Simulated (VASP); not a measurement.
# GaN in VASP: further runs, part 2 of 2

VASP 6.6.1. The steps go on from the part before.

## 6. Single point, HSE06 (strain -0.8%)

The input, POSCAR:

```
GaN
1.0
    0.0000000000      2.2300614542      2.2300614542
    2.2300614542      0.0000000000      2.2300614542
    2.2300614542      2.2300614542      0.0000000000
Ga N
1 1
Direct
    0.0000000000      0.0000000000      0.0000000000
    0.2500000000      0.2500000000      0.2500000000
```

The input, INCAR.step1:

```
SYSTEM = GaN
ALGO = Normal
EDIFF = 1E-5
ENCUT = 520
GGA = PE
ISIF = 2
ISMEAR = 0
LASPH = .TRUE.
LCHARG = .FALSE.
LREAL = .FALSE.
LWAVE = .TRUE.
NBANDS = 16
NELM = 80
PREC = Accurate
SIGMA = 0.01
```

The input, INCAR.step2:

```
SYSTEM = GaN
ALGO = Normal
EDIFF = 1E-6
ENCUT = 520
GGA = PE
HFSCREEN = 0.2079
ISIF = 2
ISMEAR = 0
ISTART = 1
LASPH = .TRUE.
LCHARG = .FALSE.
LHFCALC = .TRUE.
LREAL = .FALSE.
LWAVE = .FALSE.
NBANDS = 16
NELM = 80
PREC = Accurate
PRECFOCK = Normal
SIGMA = 0.01
```

The input, KPOINTS:

```
k-points
0
G
  6 6 6
  0 0 0
```

Potentials or basis: VASP PAW PBE potentials, release 64 (Ga_d, N).

Command:

```bash
> cat potpaw_PBE.64/Ga_d/POTCAR potpaw_PBE.64/N/POTCAR > POTCAR
> cp INCAR.step1 INCAR
> mpirun -np 1 vasp_std > vasp.out
> cp INCAR.step2 INCAR
> mpirun -np 1 vasp_std > vasp.out
```

OUTCAR:

```text
SYSTEM = GaN
   EDIFF = 1E-6
   ENCUT = 520
   GGA = PE
   HFSCREEN = 0.2079
   ISIF = 2
   ISMEAR = 0
   ISTART = 1
   LASPH = .TRUE.
   LHFCALC = .TRUE.
   LREAL = .FALSE.
   NELM = 80
   PREC = Accurate
   PRECFOCK = Normal

 ion  position               nearest neighbor table
   1  0.000  0.000  0.000-   2 1.93   2 1.93   2 1.93   2 1.93
   2  0.250  0.250  0.250-   1 1.93   1 1.93   1 1.93   1 1.93

  LATTYP: Found a face centered cubic cell.
 ALAT       =     4.4601229084

  Lattice vectors:

 A1 = (   0.0000000000,   2.2300614542,   2.2300614542)
 A2 = (   2.2300614542,   0.0000000000,   2.2300614542)
 A3 = (   2.2300614542,   2.2300614542,   0.0000000000)

Analysis of symmetry for initial positions (statically):
=====================================================================
 Subroutine PRICEL returns:
 Original cell was already a primitive cell.

 Routine SETGRP: Setting up the symmetry group for a
 face centered cubic supercell.

 Subroutine GETGRP returns: Found 24 space group operations
 (whereof 24 operations were pure point group operations)
 out of a pool of 48 trial point group operations.

The static configuration has the point symmetry T_d .

Analysis of symmetry for dynamics (positions and initial velocities):
=====================================================================
 Subroutine PRICEL returns:
 Original cell was already a primitive cell.

 Routine SETGRP: Setting up the symmetry group for a
 face centered cubic supercell.

 Subroutine GETGRP returns: Found 24 space group operations
 (whereof 24 operations were pure point group operations)
 out of a pool of 48 trial point group operations.

The dynamic configuration has the point symmetry T_d .

 Subroutine INISYM returns: Found 24 space group operations
 (whereof 24 operations are pure point group operations),
 and found     1 'primitive' translations

[... 111 lines left out ...]
   LHFCALC =     T    Hartree Fock is set to
   PRECFOCK=normal    Normal, Fast or Accurate (Low or Medium for compatibility)
   ENCUT4O =  -1.0   cutoff for four orbital integrals eV
   NKREDX  =     1    reduce k-point grid by
   NKREDY  =     1    reduce k-point grid by
   NKREDZ  =     1    reduce k-point grid by
   AEXX    =    0.2500 exact exchange contribution
   HFSCREEN=    0.2079 screening length (either q_TF or 0.3 A-1)
   HFSCREENC=   0.2079 screening length for correlation (either q_TF or 0.3 A-1)
   ENCUTFOCK=  -1.0 apply spherical cutoff to Coloumb kernel
   IVDW    =     0    specifies the selected vdW correction
   LEPSILON=     F    determine dielectric tensor
   LRPA    =     F    only Hartree local field effects (RPA)
 non-spin polarized calculation
 Gauss-broadening in eV      SIGMA  =   0.01
  energy-cutoff  :      520.00
  volume of cell :       22.18
 maximum number of plane-waves:       610
  NGX = 18; NGY = 18; NGZ = 18

 number of electron      18.0000016 magnetization

 Free energy of the ion-electron system (eV)
  ---------------------------------------------------
  ext. energy  EPLUGINS =         0.00000000
  ---------------------------------------------------
  free energy    TOTEN  =       -14.72935535 eV

  energy without entropy =      -14.72935535  energy(sigma->0) =      -14.72935535

 E-fermi :   4.8347     XC(G=0):  -9.6927

 val. band max:        4.7916228033   @ k =   0.0000   0.0000   0.0000
 cond. band min:       8.0026813636   @ k =   0.0000   0.0000   0.0000
 fundamental gap:      3.2110585603
 Fermi energy:         4.8347148871

 k-point     1 :       0.0000    0.0000    0.0000
  band No.  band energies     occupation
      1     -12.9245      2.00000
      2     -10.7856      2.00000
      3     -10.7856      2.00000
      4     -10.7856      2.00000
      5     -10.4379      2.00000
      6     -10.4379      2.00000
[... 281 lines left out ...]
      3     -10.5756      2.00000
      4     -10.4607      2.00000
      5     -10.3997      2.00000
      6      -8.0415      2.00000
[... 8 lines left out ...]
     15      27.5890      0.00000
     16      30.4796      0.00000

------------------------ aborting loop because EDIFF is reached ----------------------------------------

  FORCE on cell =-STRESS in cart. coord.  units (eV):
  Direction    XX          YY          ZZ          XY          YZ          ZX
  --------------------------------------------------------------------------------------
  -------------------------------------------------------------------------------------
  Total        0.7146933      0.7146933      0.7146933     -0.0000000      0.0000000      0.0000000
  in kB       51.6237768     51.6237768     51.6237768     -0.0000000      0.0000000      0.0000000
  external PRESSURE =      51.6237768 kB  Pullay stress =       0.0000000 kB

 VOLUME and BASIS-vectors are now :
 -----------------------------------------------------------------------------
  energy-cutoff  :      520.00
  volume of cell :       22.18
      direct lattice vectors                 reciprocal lattice vectors
     0.000000000  2.230061454  2.230061454    -0.224209068  0.224209068  0.224209068
     2.230061454  0.000000000  2.230061454     0.224209068 -0.224209068  0.224209068
     2.230061454  2.230061454  0.000000000     0.224209068  0.224209068 -0.224209068

 POSITION                                       TOTAL-FORCE (eV/Angst)
 -----------------------------------------------------------------------------------
      0.00000      0.00000      0.00000        -0.000000     -0.000000     -0.000000
      1.11503      1.11503      1.11503         0.000000      0.000000      0.000000
 -----------------------------------------------------------------------------------
    total drift:                               -0.000018     -0.000018     -0.000013

  FREE ENERGIE OF THE ION-ELECTRON SYSTEM (eV)
  ---------------------------------------------------
  free  energy   TOTEN  =       -14.7293553545 eV

  energy  without entropy=      -14.7293553545  energy(sigma->0) =      -14.72935535
```

OUTCAR.step1:

```text
SYSTEM = GaN
   EDIFF = 1E-5
   ENCUT = 520
   GGA = PE
   ISIF = 2
   ISMEAR = 0
[... 515 lines left out ...]
      0.00000      0.00000      0.00000         0.000000      0.000000      0.000000
      1.11503      1.11503      1.11503        -0.000000     -0.000000     -0.000000
 -----------------------------------------------------------------------------------
    total drift:                                0.000001      0.000001      0.000002

  FREE ENERGIE OF THE ION-ELECTRON SYSTEM (eV)
  ---------------------------------------------------
  free  energy   TOTEN  =       -12.1022458369 eV

  energy  without entropy=      -12.1022458369  energy(sigma->0) =      -12.10224584
```

OSZICAR.step1:

```text
N       E                     dE             d eps       ncg     rms          rms(c)
DAV:   1     0.851291308071E+02    0.85129E+02   -0.95163E+03   552   0.201E+03
DAV:   2    -0.792725207847E+01   -0.93056E+02   -0.87112E+02   568   0.338E+02
DAV:   3    -0.140818691069E+02   -0.61546E+01   -0.61314E+01   560   0.720E+01
DAV:   4    -0.141577606440E+02   -0.75892E-01   -0.75883E-01   680   0.867E+00
DAV:   5    -0.141586868420E+02   -0.92620E-03   -0.92619E-03   584   0.888E-01    0.784E+00
DAV:   6    -0.120989737105E+02    0.20597E+01   -0.49007E+00   768   0.407E+01    0.268E+00
DAV:   7    -0.121095996941E+02   -0.10626E-01   -0.33258E-01   568   0.645E+00    0.178E+00
DAV:   8    -0.121057531724E+02    0.38465E-02   -0.51302E-02   592   0.329E+00    0.727E-01
DAV:   9    -0.121020348475E+02    0.37183E-02   -0.13980E-02   792   0.283E+00    0.181E-01
DAV:  10    -0.121023340843E+02   -0.29924E-03   -0.15455E-03   608   0.580E-01    0.812E-02
DAV:  11    -0.121022407296E+02    0.93355E-04   -0.28098E-04   768   0.247E-01    0.119E-02
DAV:  12    -0.121022458369E+02   -0.51073E-05   -0.29094E-05   560   0.516E-02
   1 F= -.12102246E+02 E0= -.12102246E+02  d E =-.772264E-14
```

Wall time 33 min (1 thread of AMD EPYC 7R13 (Zen 3), shared host); peak memory 0.22 GiB.

What came out:

```
Free energy            : -14.7294 eV
Pressure               : 5.2 GPa
Band gap on the k mesh : 3.21 eV
```

Caveat: the cell differs from its parent crystal (strain -0.8%); the cell stands under pressure; the structure was generated, so it needn't be the stable form of GaN; the PAW data sets were made with another functional, which shifts forces and pressure a little.

## 7. Summary

| level | cell | k mesh | smearing | grid for exact exchange (PRECFOCK) | share of exact exchange | screening parameter | gap on the mesh (eV) | pressure (GPa) | largest force (eV/Å) |
| --- | --- | --- | --- | --- | --- | --- | --- | --- | --- |
| PBE | a = 3.154 Å, angles 60.0°, 2 atoms, strain -0.8% | 10 × 10 × 10 | fermi-dirac 0.02 eV | - | - | - | 1.93 | 11.5 | - |
| r2SCAN | a = 3.154 Å, angles 60.0°, 2 atoms, strain -0.8% | 10 × 10 × 10 | gaussian 0.01 eV | - | - | - | 2.33 | 6.4 | - |
| PBE | a = 3.181, b = 3.181, c = 3.102 Å, angles 60.8, 60.8, 61.6°, 2 atoms, shear xy strain -5.0% | 10 × 10 × 10 | fermi-dirac 0.02 eV | - | - | - | 1.55 | 6.4 | 0.03 |
| r2SCAN | a = 3.181, b = 3.181, c = 3.102 Å, angles 60.8, 60.8, 61.6°, 2 atoms, shear xy strain -5.0% | 10 × 10 × 10 | gaussian 0.01 eV | - | - | - | 1.94 | 1.1 | 0.01 |
| HSE06 | a = 3.154 Å, angles 60.0°, 2 atoms, strain -0.8% | 6 × 6 × 6 | gaussian 0.01 eV | Normal | 0.25 | 0.2079 1/Å | 3.21 | 5.2 | - |

Alike in all rows: task single point; potentials or basis VASP PAW PBE potentials, release 64 (Ga_d, N); no spin polarisation; cutoff (eV) 520.

Caveats: the structure was generated, so it needn't be the stable form of GaN; the cell stands under pressure (at least some runs); the PAW data sets were made with another functional, which shifts forces and pressure a little (at least some runs).

Absolute energies hang on the potentials; compare differences alone.
